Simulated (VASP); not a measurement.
Write the native input for VASP 6.6.1 that does the following.

* Task: relaxation of the atoms
* Functional: LDA
* Potentials or basis: VASP PAW LDA potentials, release 64 (Mg, S)
* Cutoff: 520 eV
* k mesh: 6 × 6 × 6
* Occupations: gaussian, width 0.02 eV
* Spin: no spin polarisation
* Dipole correction: no
* Further INCAR settings: ALGO = Normal; EDIFF = 1e-07; IBRION = 2; EDIFFG = -0.002; NSW = 60

The structure of MgS lies in POSCAR:

```
MgS
1.0
   -0.0267822529      2.5640583332      2.5640583332
    2.5640583332     -0.0267822529      2.5640583332
    2.5640583332      2.5640583332     -0.0267822529
Mg S
1 1
Direct
    0.0000000000      0.0000000000      0.0000000000
    0.5000000000      0.5000000000      0.5000000000
```

This cell differs from its parent crystal: strained cell.

The input as run:

INCAR

```
SYSTEM = MgS
ALGO = Normal
EDIFF = 1E-7
EDIFFG = -0.002
ENCUT = 520
GGA_COMPAT = .FALSE.
IBRION = 2
ISIF = 2
ISMEAR = 0
LASPH = .TRUE.
LCHARG = .FALSE.
LREAL = .FALSE.
LWAVE = .FALSE.
NELM = 120
NELMIN = 4
NSW = 60
PREC = Accurate
SIGMA = 0.02
```

KPOINTS

```
k-points
0
G
  6 6 6
  0 0 0
```

Potentials or basis: VASP PAW LDA potentials, release 64 (Mg, S).

Run with:

```console
$ cat potpaw_LDA.64/Mg/POTCAR potpaw_LDA.64/S/POTCAR > POTCAR
$ mpirun -np 1 vasp_std > vasp.out
```

It gave:

| Property | Result |
| --- | --- |
| Pressure after relaxing | -1.8 GPa |
| Band gap on the k mesh | 2.51 eV (least direct gap 3.61 eV) |

Caveat: the cell differs from its parent crystal (strained cell).

Wall time 9.6 s on 1 thread of Intel Xeon 8481C, with other jobs on the host, peak memory 0.14 GiB.
